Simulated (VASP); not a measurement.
Set up this calculation in VASP 6.6.1, as the native input.

```
Task                   : single point
Functional             : PBE
Potentials or basis    : VASP PAW PBE potentials, release 64 (Si, Ni)
Cutoff                 : 600 eV
k mesh                 : 7 × 7 × 7
Occupations            : fermi-dirac, width 0.05 eV
Spin                   : no spin polarisation
Dipole correction      : no
Further INCAR settings : ALGO = Normal; EDIFF = 1e-06; NBANDS = 25
```

The structure of SiNi3 lies in POSCAR:

```
SiNi3
1.0
    3.3942418267      0.0000000000      0.0000000000
    0.0000000000      3.3942418267      0.0000000000
    0.0000000000      0.0000000000      3.3942418267
Si Ni
1 3
Direct
    0.0000000000      0.0000000000      0.0000000000
    0.0000000000      0.5000000000      0.5000000000
    0.5000000000      0.0000000000      0.5000000000
    0.5000000000      0.5000000000      0.0000000000
```

The input as run:

INCAR

```
PREC = Accurate
ENCUT = 600
EDIFF = 1E-6
ISMEAR = -1
SIGMA = 0.05
LREAL = False
LASPH = True
NELM = 120
ALGO = Normal
ISIF = 2
LWAVE = False
LCHARG = False
GGA = PE
NBANDS = 25
GGA_COMPAT = False
```

KPOINTS

```
regular mesh
0
Gamma
  7 7 7
```

Potentials or basis: VASP PAW PBE potentials, release 64 (Si, Ni).

Command:

```sh
$ cat potpaw_PBE.64/Si/POTCAR potpaw_PBE.64/Ni/POTCAR > POTCAR
$ mpirun -np 1 vasp_std > vasp.out
```

Results of the run:

| Quantity | Value |
| --- | --- |
| Pressure | 25.9 GPa |
| Band gap on the k mesh | zero (bands 17 and 18 overlap by 0.21 eV) |

Caveat: the cell stands under pressure.

It took 42 s on 1 thread of Intel Xeon 8481C, on a shared host, peak memory 0.16 GiB.
